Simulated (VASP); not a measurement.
Here is a VASP 6.6.1 calculation.

INCAR

```
SYSTEM = Na4Au
PREC = Accurate
ENCUT = 520
EDIFF = 1E-6
ISMEAR = 0
SIGMA = 0.1
LREAL = .False.
LASPH = .True.
NELM = 100
ALGO = Fast
ISIF = 2
LWAVE = .False.
LCHARG = .False.
GGA = PE
NBANDS = 28
```

KPOINTS

```
Automatic mesh
0
Gamma
  8 8 8
  0 0 0
```

POSCAR

```
Na4Au
1.0
    4.7769458896     -3.4831219590      0.0342866706
    4.7769458896      3.4831219590      0.0342866706
   -4.3746399924      0.0000000000      4.6971467708
Na Au
4 1
Direct
    0.8566748780      0.4979112528      0.4239414229
    0.1450902538      0.5013980544      0.0709276297
    0.4986019456      0.8549097462      0.9290723703
    0.5020887472      0.1433251220      0.5760585771
   -0.0004018203      1.0004018203      0.5000000000
```

Potentials or basis: VASP PAW PBE potentials, release 64 (Na_pv, Au).

Run with:

```sh
$ cat potpaw_PBE.64/Na_pv/POTCAR potpaw_PBE.64/Au/POTCAR > POTCAR
$ mpirun -np 1 vasp_std > vasp.out
```

Predict the band gap on the k mesh.

zero (an odd number of electrons rules out a gap without spin polarisation).

Estimate the largest force.

0.006 eV/Å.

Predict the pressure.

0.0 GPa.

Forces in eV/Å, atoms in the order of the input:
```
Na  -0.002  0.002 -0.001
Na   0.003  0.001  0.004
Na  -0.003  0.001 -0.004
Na   0.002  0.002  0.001
Au   0.000 -0.006  0.000
```

Caveat: spin-orbit coupling is left out, which moves the levels of the heavy elements.

Cost: the PBE single point behind this (5 atoms in its input) took 12 min (wall time) on one MPI rank of Intel Xeon (Emerald Rapids). The host was shared, so the time is rough.
